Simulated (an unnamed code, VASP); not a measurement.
SnP5 in VASP and in the unnamed code

```
CELL_PARAMETERS angstrom
0.00000 3.79015 3.79015
3.79015 0.00000 3.79015
3.79015 3.79015 0.00000
ATOMIC_POSITIONS crystal
Sn 0.00000 0.00000 0.00000
P 0.60921 0.17237 0.60921
P 0.25000 0.25000 0.25000
P 0.17237 0.60921 0.60921
P 0.60921 0.60921 0.60921
P 0.60921 0.60921 0.17237
```

Change from the starting cell: species swapped into the Be5Au type (F-43m, No. 216).

Alike in both runs: functional PBE; k mesh 4 × 4 × 4; occupations gaussian, width 0.1 eV; no spin polarisation.

The unnamed code relaxed the structure, and its values are those at the end. VASP's run is a single point on that final structure, the one shown.

|  | VASP | unnamed code |
| --- | --- | --- |
| version | VASP 6.6.1 | unnamed code |
| potentials or method | VASP PAW PBE potentials, release 64 (Sn_d, P) | scalar-relativistic, plane waves, PAW |
| plane-wave cutoff (eV) | 500 | 420 |
| valence electrons in the cell | 39 | 39 |

|  | VASP | unnamed code | unnamed code less VASP |
| --- | --- | --- | --- |
| gap on the k mesh at the Fermi level (eV) | none | none | - |
| pressure (GPa) | 0.0 | 0.2 | +0.21 |
| rms of the force components (eV/Å) | 0.019 | 0.018 | -0.0016 |

A gap of «none» marks a metal or a gap that the smearing closes. The functional is the same, so the differences come from potentials, cutoffs and numerics.

Run times:

|  | VASP | unnamed code |
| --- | --- | --- |
| wall time | not given | 55 s |
| run on | 1 core | 1 thread |
| processor | virtual AMD Turin | Intel Xeon at 2.5 GHz (Skylake/Cascade Lake) |
| launch command | `mpirun -np 1 vasp_std > vasp.out` | `dft run input.yaml --threads 1 --pin off --max-ram 2560MiB --backend cpu --events-out ev --progress --plain --runs-dir out` |

Each time is that of a single run on a host shared with other jobs, which can slow it. The unnamed code's time covers its whole relaxation, of 10 steps. The unnamed code was a development build. These times show the scale of the cost.
